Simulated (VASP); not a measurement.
# Fe (P6_3/mmc) in VASP: notebook

The runs below take Fe through single point, with PBEsol.

All numbers are computed with VASP 6.6.1; they aren't measurements. Logs are shortened: lines on timing, memory, paths and dates and some standing lists are left out, and cuts for length are marked.

### Step 1. The cell of the first run

It takes space group P6_3/mmc (No. 194, hexagonal). The conventional cell has a = 2.570 Å, b = 2.570 Å, c = 3.447 Å, α = 90.00°, β = 90.00°, γ = 120.00°. Within 3.0 Å of Fe (site symmetry -6m2) lie 12 Fe at 2.27 to 2.57 Å.

### Step 2. Single point, PBEsol

INCAR reads:

```
ALGO = Fast
EDIFF = 1E-6
ENCUT = 520
GGA = PS
ISIF = 2
ISMEAR = 0
LASPH = True
LCHARG = False
LREAL = False
LWAVE = False
NBANDS = 15
NELM = 100
PREC = Accurate
SIGMA = 0.15
```

KPOINTS reads:

```
k-points
0
Gamma
  24 24 14
```

POSCAR reads:

```
Fe
1.0
    2.5696603029      0.0000000000      0.0000000000
   -1.2848301515      2.2253911014      0.0000000000
    0.0000000000      0.0000000000      3.4474335477
Fe
2
Direct
    0.3333333333      0.6666666667      0.2500000000
    0.6666666667      0.3333333333      0.7500000000
```

Potentials or basis: VASP PAW PBE potentials, release 64 (Fe).

The run is started by

```bash
$ cat potpaw_PBE.64/Fe/POTCAR > POTCAR
$ mpirun -np 1 vasp_std > vasp.out
```

OUTCAR:

```text
EDIFF = 1E-6
   ENCUT = 520
   GGA = PS
   ISIF = 2
   ISMEAR = 0
   LASPH = True
   LREAL = False
   NELM = 100
   PREC = Accurate

 ion  position               nearest neighbor table
   1  0.333  0.667  0.250-   2 2.27   2 2.27   2 2.27   2 2.27   2 2.27   2 2.27
   2  0.667  0.333  0.750-   1 2.27   1 2.27   1 2.27   1 2.27   1 2.27   1 2.27

  LATTYP: Found a hexagonal cell.
 ALAT       =     2.5696603029
 C/A-ratio  =     1.3415911604

  Lattice vectors:

 A1 = (   2.5696603029,   0.0000000000,   0.0000000000)
 A2 = (  -1.2848301515,   2.2253911014,   0.0000000000)
 A3 = (   0.0000000000,   0.0000000000,   3.4474335477)

Analysis of symmetry for initial positions (statically):
=====================================================================
 Subroutine PRICEL returns:
 Original cell was already a primitive cell.

 Routine SETGRP: Setting up the symmetry group for a
 hexagonal supercell.

 Subroutine GETGRP returns: Found 24 space group operations
 (whereof 12 operations were pure point group operations)
 out of a pool of 24 trial point group operations.

The static configuration has the point symmetry D_3d.
 The point group associated with its full space group is D_6h.

Analysis of symmetry for dynamics (positions and initial velocities):
=====================================================================
 Subroutine PRICEL returns:
 Original cell was already a primitive cell.

 Routine SETGRP: Setting up the symmetry group for a
 hexagonal supercell.

 Subroutine GETGRP returns: Found 24 space group operations
 (whereof 12 operations were pure point group operations)
 out of a pool of 24 trial point group operations.

The dynamic configuration has the point symmetry D_3d.
 The point group associated with its full space group is D_6h.

 Subroutine INISYM returns: Found 24 space group operations
 (whereof 12 operations are pure point group operations),
 and found     1 'primitive' translations

----------------------------------------------------------------------------------------

                                     Primitive cell

  volume of cell :      19.7141

  direct lattice vectors                    reciprocal lattice vectors
     2.569660303  0.000000000  0.000000000     0.389156496  0.224679608  0.000000000
    -1.284830152  2.225391101  0.000000000     0.000000000  0.449359216  0.000000000
     0.000000000  0.000000000  3.447433548     0.000000000  0.000000000  0.290070856

  length of vectors
[... 94 lines left out ...]
   NUPDOWN=      -1.0000    fix difference up-down
   EMIN   =  10.00;   EMAX   =-10.00  energy-range for DOS
   EFERMI =   0.00;   METHOD = LEGACY
   ISMEAR =     0;   SIGMA  =   0.15  broadening in eV -4-tet -1-fermi 0-gaus
   EFERMI_NEDOS =   21; number of points for ismear=-14 and -15
   IALGO  =     68    algorithm
   IMIX   =      4    mixing-type and parameters
     AMIX     =   0.40;   BMIX     =  1.00
     AMIX_MAG =   1.60;   BMIX_MAG =  1.00
  volume/ion in A,a.u.               =       9.86        66.52
  Fermi-wavevector in a.u.,A,eV,Ry     =   1.527058  2.885721 31.727505  2.331906
  Thomas-Fermi vector in A             =   2.635006
   LORBIT       =      0    0 simple, 1 ext, 2 COOP (PROOUT), +10 PAW based schemes
   GGA     = PS    functional components
   LHFCALC =     F    Hartree Fock is set to
   AEXX    =    0.0000 exact exchange contribution
   IVDW    =     0    specifies the selected vdW correction
   LEPSILON=     F    determine dielectric tensor
   LRPA    =     F    only Hartree local field effects (RPA)
 non-spin polarized calculation
 RMM-DIIS sequential band-by-band and
 Gauss-broadening in eV      SIGMA  =   0.15
  energy-cutoff  :      520.00
  volume of cell :       19.71
 maximum number of plane-waves:       546
 NGX is ok and might be reduce to    20

 number of electron      15.9999999 magnetization

 Free energy of the ion-electron system (eV)
  ---------------------------------------------------
  ext. energy  EPLUGINS =         0.00000000
  ---------------------------------------------------
  free energy    TOTEN  =       -17.41706459 eV

  energy without entropy =      -17.38996712  energy(sigma->0) =      -17.40351586

 E-fermi :   7.2033     XC(G=0): -14.1204

 val. band max:        7.2030744221   @ k =   0.3333   0.2083   0.2857
 cond. band min:       7.2065813025   @ k =   0.1250   0.0417   0.2857
 fundamental gap:      0.0035068804
 Fermi energy:         7.2032814661

 k-point     1 :       0.0000    0.0000    0.0000
  band No.  band energies     occupation
      1      -1.9797      2.00000
      2       1.8725      2.00000
      3       5.2602      2.00000
      4       5.2602      2.00000
      5       5.4865      2.00000
      6       5.4865      2.00000
      7       6.0602      2.00000
      8       6.0602      2.00000
      9       6.5931      2.00000
     10       8.0012      0.00000
     11       8.0012      0.00000
     12      10.1796      0.00000
     13      18.8156      0.00000
     14      27.2728      0.00000
[... 401 lines left out ...]
      2       2.3953      2.00000
      3       3.0575      2.00000
      4       4.3152      2.00000
      5       4.3618      2.00000
      6       6.1960      2.00000
      7       6.7513      1.99998
      8       7.4893      0.00701
      9       7.9896      0.00000
     10       8.7264      0.00000
     11       9.4650      0.00000
     12      11.6976      0.00000
     13      20.2116      0.00000
     14      20.3296      0.00000
     15      20.7154      0.00000

 [... further k-points ...]

------------------------ aborting loop because EDIFF is reached ----------------------------------------

  FORCE on cell =-STRESS in cart. coord.  units (eV):
  Direction    XX          YY          ZZ          XY          YZ          ZX
  --------------------------------------------------------------------------------------
  -------------------------------------------------------------------------------------
  Total       -1.6877892     -1.6877892      6.0966069      0.0000000      0.0000000      0.0000000
  in kB     -137.1673759   -137.1673759    495.4739311      0.0000000      0.0000000      0.0000000
  external PRESSURE =      73.7130597 kB  Pullay stress =       0.0000000 kB

 VOLUME and BASIS-vectors are now :
 -----------------------------------------------------------------------------
  energy-cutoff  :      520.00
  volume of cell :       19.71
      direct lattice vectors                 reciprocal lattice vectors
     2.569660303  0.000000000  0.000000000     0.389156496  0.224679608  0.000000000
    -1.284830152  2.225391101  0.000000000     0.000000000  0.449359216  0.000000000
     0.000000000  0.000000000  3.447433548     0.000000000  0.000000000  0.290070856

 POSITION                                       TOTAL-FORCE (eV/Angst)
 -----------------------------------------------------------------------------------
     -0.00000      1.48359      0.86186        -0.000000      0.000000      0.000000
      1.28483      0.74180      2.58558         0.000000     -0.000000      0.000000
 -----------------------------------------------------------------------------------
    total drift:                               -0.000000      0.000000     -0.000000

  FREE ENERGIE OF THE ION-ELECTRON SYSTEM (eV)
  ---------------------------------------------------
  free  energy   TOTEN  =       -17.4170645950 eV

  energy  without entropy=      -17.3899671180  energy(sigma->0) =      -17.40351586
```

OSZICAR:

```text
N       E                     dE             d eps       ncg     rms          rms(c)
DAV:   1     0.749956554823E+02    0.74996E+02   -0.72720E+03 14984   0.145E+03
DAV:   2    -0.185901596775E+02   -0.93586E+02   -0.83276E+02 14654   0.245E+02
DAV:   3    -0.205945383831E+02   -0.20044E+01   -0.19285E+01 17447   0.521E+01
DAV:   4    -0.206069176792E+02   -0.12379E-01   -0.12377E-01 16971   0.349E+00
DAV:   5    -0.206070783644E+02   -0.16069E-03   -0.16069E-03 17307   0.395E-01    0.189E+01
RMM:   6    -0.175801220594E+02    0.30270E+01   -0.11588E+01 16047   0.510E+01    0.259E+00
RMM:   7    -0.174543766390E+02    0.12575E+00   -0.91895E-01 16018   0.163E+01    0.165E+00
RMM:   8    -0.174277154481E+02    0.26661E-01   -0.12397E-01 16721   0.255E+00    0.394E-01
RMM:   9    -0.174175633466E+02    0.10152E-01   -0.28177E-02 16106   0.286E+00    0.338E-01
RMM:  10    -0.174172437738E+02    0.31957E-03   -0.80623E-03 16757   0.799E-01    0.153E-01
RMM:  11    -0.174170343222E+02    0.20945E-03   -0.17346E-03 16646   0.684E-01    0.178E-02
RMM:  12    -0.174170703026E+02   -0.35980E-04   -0.32445E-04 16550   0.142E-01    0.242E-02
RMM:  13    -0.174170648218E+02    0.54808E-05   -0.38403E-05 16672   0.962E-02    0.866E-03
RMM:  14    -0.174170645950E+02    0.22678E-06   -0.78973E-06 15134   0.337E-02
   1 F= -.17417065E+02 E0= -.17403516E+02  d E =-.270975E-01
```

It took 90 s on 1 thread of AMD EPYC 9R45 (Zen 5), shared host; peak memory 0.2 GiB.

What came out:

* Free energy: -17.4171 eV
* Pressure: 7.4 GPa
* Band gap on the k mesh: zero (band 8 reaches 8.05 eV, above the bottom of band 9 at 6.43 eV)

Caveat: the PAW data sets were made with another functional, which shifts forces and pressure a little; the run has no spin polarisation. Spin polarisation is off, so any magnetic state and its effect on volume and gap are missing.

### Step 3. Single point, PBEsol

This run uses another cell than the first one, of the same volume but with other edges.

INCAR reads:

```
  ALGO = Fast
  EDIFF = 1E-7
  ENCUT = 520
  GGA = PS
  ISIF = 2
  ISMEAR = 0
  LASPH = True
  LCHARG = True
  LELF = True
  LREAL = False
  LVHAR = True
  LWAVE = False
  NBANDS = 15
  NELM = 60
  PREC = Accurate
  SIGMA = 0.15
```

KPOINTS is that of step 2.

POSCAR reads:

```
Fe
1.0
    2.2906299877      0.0000000000      0.0000000000
   -1.1453149939      1.9837437600      0.0000000000
    0.0000000000      0.0000000000      4.3384785082
Fe
2
Direct
    0.3333333333      0.6666666667      0.2500000000
    0.6666666667      0.3333333333      0.7500000000
```

Potentials or basis: VASP PAW PBE potentials, release 64 (Fe).

The run is started by

```bash
$ cat potpaw_PBE.64/Fe/POTCAR > POTCAR
$ mpirun -np 1 vasp_std > vasp.out
```

Run time: 73 s. Hardware: 1 thread of AMD EPYC 9R45 (Zen 5), shared host; peak memory 0.2 GiB.

It converged, with:

```yaml
Free_energy: -17.2604 eV
Pressure: 8.6 GPa
Band_gap_on_the_k_mesh: zero (band 8 reaches 8.04 eV, above the bottom of band 9 at 6.52 eV)
```

Stress tensor (GPa, compression positive):
```
 34.68   0.00   0.00
  0.00  34.68   0.00
  0.00   0.00 -43.50
```

Levels at points of the mesh, in eV from the Fermi level:
| k point | band 6 | band 7 | band 8 | band 9 | band 10 | band 11 |
| --- | --- | --- | --- | --- | --- | --- |
| (0.00, 0.00, 0.00) | -1.55 | -1.45 | -1.45 | -0.02 | -0.02 | 0.81 |
| (0.50, 0.00, 0.00) | -1.35 | -1.13 | 0.75 | 1.52 | 1.60 | 3.06 |
| (0.00, 0.00, 0.50) | -1.64 | -1.64 | -1.64 | 0.47 | 0.47 | 0.47 |
| (0.50, 0.00, 0.50) | -0.26 | 0.19 | 0.19 | 1.56 | 1.56 | 2.69 |

Caveat: the PAW data sets were made with another functional, which shifts forces and pressure a little; the run has no spin polarisation. Spin polarisation is off, so any magnetic state and its effect on volume and gap are missing.

### Step 4. Single point, PBEsol

This run uses another cell than the first one, of the same volume but with other edges.

INCAR reads:

```
SYSTEM = Fe
PREC = Accurate ; ENCUT = 520
EDIFF = 1E-6 ; ISMEAR = 0
SIGMA = 0.15 ; LREAL = .False.
LASPH = .True. ; NELM = 100
ALGO = Fast ; ISIF = 2
LWAVE = .False. ; LCHARG = .False.
GGA = PS ; NBANDS = 15
```

KPOINTS reads:

```
regular mesh
0
Gamma
  24 24 14
  0 0 0
```

POSCAR reads:

```
Fe
1.0
    2.5027612077      0.0000000000      0.0000000000
   -1.2513806039      2.1674547855      0.0000000000
    0.0000000000      0.0000000000      3.6341973269
Fe
2
Direct
    0.3333333333      0.6666666667      0.2500000000
    0.6666666667      0.3333333333      0.7500000000
```

Potentials or basis: VASP PAW PBE potentials, release 64 (Fe).

The run is started by

```bash
$ cat potpaw_PBE.64/Fe/POTCAR > POTCAR
$ mpirun -np 1 vasp_std > vasp.out
```

OUTCAR:

```text
SYSTEM = Fe
   PREC = Accurate
   ENCUT = 520
   EDIFF = 1E-6
   ISMEAR = 0
   LREAL = .False.
   LASPH = .True.
   NELM = 100
   ISIF = 2
   GGA = PS

 ion  position               nearest neighbor table
   1  0.333  0.667  0.250-   2 2.32   2 2.32   2 2.32   2 2.32   2 2.32   2 2.32
   2  0.667  0.333  0.750-   1 2.32   1 2.32   1 2.32   1 2.32   1 2.32   1 2.32

  LATTYP: Found a hexagonal cell.
 ALAT       =     2.5027612077
 C/A-ratio  =     1.4520751383

  Lattice vectors:

 A1 = (   2.5027612077,   0.0000000000,   0.0000000000)
 A2 = (  -1.2513806039,   2.1674547855,   0.0000000000)
 A3 = (   0.0000000000,   0.0000000000,   3.6341973269)

Analysis of symmetry for initial positions (statically):
=====================================================================
 Subroutine PRICEL returns:
 Original cell was already a primitive cell.

 Routine SETGRP: Setting up the symmetry group for a
 hexagonal supercell.

 Subroutine GETGRP returns: Found 24 space group operations
 (whereof 12 operations were pure point group operations)
 out of a pool of 24 trial point group operations.

The static configuration has the point symmetry D_3d.
[... 181 lines left out ...]
      8       5.9630      2.00000
      9       6.0857      2.00000
     10       7.9177      0.00000
     11       7.9177      0.00000
     12       8.8683      0.00000
     13      17.5176      0.00000
     14      28.1964      0.00000
[... 401 lines left out ...]
      2       2.4644      2.00000
      3       2.8942      2.00000
      4       4.5843      2.00000
      5       4.6609      2.00000
      6       5.8637      2.00000
      7       6.3725      2.00000
      8       7.7202      0.00000
      9       8.0457      0.00000
     10       8.4884      0.00000
     11       9.6636      0.00000
     12      12.0181      0.00000
     13      19.4340      0.00000
     14      19.9843      0.00000
     15      21.3709      0.00000

 [... further k-points ...]

------------------------ aborting loop because EDIFF is reached ----------------------------------------

  FORCE on cell =-STRESS in cart. coord.  units (eV):
  Direction    XX          YY          ZZ          XY          YZ          ZX
  --------------------------------------------------------------------------------------
  -------------------------------------------------------------------------------------
  Total       -1.3717852     -1.3717852      3.2408763      0.0000000      0.0000000     -0.0000000
  in kB     -111.4855888   -111.4855888    263.3874440      0.0000000      0.0000000     -0.0000000
  external PRESSURE =      13.4720888 kB  Pullay stress =       0.0000000 kB

 VOLUME and BASIS-vectors are now :
 -----------------------------------------------------------------------------
  energy-cutoff  :      520.00
  volume of cell :       19.71
      direct lattice vectors                 reciprocal lattice vectors
     2.502761208  0.000000000  0.000000000     0.399558694  0.230685320  0.000000000
    -1.251380604  2.167454785  0.000000000     0.000000000  0.461370639  0.000000000
     0.000000000  0.000000000  3.634197327     0.000000000  0.000000000  0.275163925

 POSITION                                       TOTAL-FORCE (eV/Angst)
 -----------------------------------------------------------------------------------
     -0.00000      1.44497      0.90855         0.000000     -0.000000      0.000000
      1.25138      0.72248      2.72565        -0.000000      0.000000      0.000000
 -----------------------------------------------------------------------------------
    total drift:                                0.000000      0.000000     -0.000000

  FREE ENERGIE OF THE ION-ELECTRON SYSTEM (eV)
  ---------------------------------------------------
  free  energy   TOTEN  =       -17.7503580113 eV

  energy  without entropy=      -17.7245162853  energy(sigma->0) =      -17.73743715
```

Wall time 85 s (1 thread of AMD EPYC 9R45 (Zen 5), shared host); peak memory 0.2 GiB.

What came out:

```
Free energy            : -17.7504 eV
Pressure               : 1.3 GPa
Band gap on the k mesh : zero (band 8 reaches 7.92 eV, above the bottom of band 9 at 6.06 eV)
```

Stress tensor (GPa, compression positive):
```
-11.15   0.00   0.00
  0.00 -11.15   0.00
  0.00   0.00  26.34
```

Caveat: the PAW data sets were made with another functional, which shifts forces and pressure a little; the run has no spin polarisation. Spin polarisation is off, so any magnetic state and its effect on volume and gap are missing.

### Step 5. Single point, PBEsol

This run uses another cell than the first one, of the same volume but with other edges.

INCAR reads:

```
SYSTEM = Fe
PREC = Accurate ; ENCUT = 520
EDIFF = 1E-7 ; ISMEAR = 0
SIGMA = 0.15 ; LREAL = .FALSE.
LASPH = .TRUE. ; NELM = 80
ALGO = Fast ; ISIF = 2
LWAVE = .FALSE. ; LCHARG = .FALSE.
GGA = PS ; NBANDS = 15
```

KPOINTS reads:

```
Automatic mesh
0
G
  24 24 14
  0 0 0
```

POSCAR reads:

```
Fe
1.0
    2.3580397887      0.0000000000      0.0000000000
   -1.1790198944      2.0421223601      0.0000000000
    0.0000000000      0.0000000000      4.0939739647
Fe
2
Direct
    0.3333333333      0.6666666667      0.2500000000
    0.6666666667      0.3333333333      0.7500000000
```

The run is started by

```bash
$ cat potpaw_PBE.64/Fe/POTCAR > POTCAR
$ mpirun -np 1 vasp_std > vasp.out
```

It took 87 s on 1 thread of AMD EPYC 9R45 (Zen 5), shared host; peak memory 0.2 GiB.

It converged, with:

```
Free energy            : -17.7107 eV
Pressure               : 0.6 GPa
Band gap on the k mesh : zero (band 8 reaches 8.15 eV, above the bottom of band 9 at 6.28 eV)
```

Stress tensor (GPa, compression positive):
```
 15.55   0.00   0.00
  0.00  15.55   0.00
  0.00   0.00 -29.40
```

Levels at points of the mesh, in eV from the Fermi level:
| k point | band 5 | band 6 | band 7 | band 8 | band 9 | band 10 | band 11 | band 12 |
| --- | --- | --- | --- | --- | --- | --- | --- | --- |
| (0.00, 0.00, 0.00) | -1.69 | -1.34 | -1.34 | -0.63 | -0.42 | -0.42 | 0.76 | 0.76 |
| (0.50, 0.00, 0.00) | -1.74 | -1.57 | -1.44 | 0.92 | 1.20 | 1.34 | 2.95 | 5.26 |
| (0.00, 0.00, 0.50) | -1.68 | -1.68 | -1.68 | -1.68 | 0.36 | 0.36 | 0.36 | 0.36 |
| (0.50, 0.00, 0.50) | -0.45 | -0.45 | 0.17 | 0.17 | 1.28 | 1.28 | 2.61 | 2.61 |

Caveat: the PAW data sets were made with another functional, which shifts forces and pressure a little; the run has no spin polarisation. Spin polarisation is off, so any magnetic state and its effect on volume and gap are missing.

### Step 6. Overview

```tsv
cell	further INCAR settings	gap on the mesh (eV)	pressure (GPa)
a = 2.570, b = 2.570, c = 3.447 Å, angles 90.0, 90.0, 120.0°, 2 atoms	ALGO = Fast; EDIFF = 1e-06; NBANDS = 15	none	7.4
a = 2.291, b = 2.291, c = 4.338 Å, angles 90.0, 90.0, 120.0°, 2 atoms	ALGO = Fast; EDIFF = 1e-07; NBANDS = 15	none	8.6
a = 2.503, b = 2.503, c = 3.634 Å, angles 90.0, 90.0, 120.0°, 2 atoms	ALGO = Fast; EDIFF = 1e-06; NBANDS = 15	none	1.3
a = 2.358, b = 2.358, c = 4.094 Å, angles 90.0, 90.0, 120.0°, 2 atoms	ALGO = Fast; EDIFF = 1e-07; NBANDS = 15	none	0.6
```

Alike in all rows: task single point; level PBEsol; potentials or basis VASP PAW PBE potentials, release 64 (Fe); no spin polarisation; k mesh 24 × 24 × 14; cutoff (eV) 520; smearing gaussian 0.15 eV.

Caveats: the PAW data sets were made with another functional, which shifts forces and pressure a little; the run has no spin polarisation.

Total energies depend on the potentials used, so only differences within one code and one set of settings carry meaning.
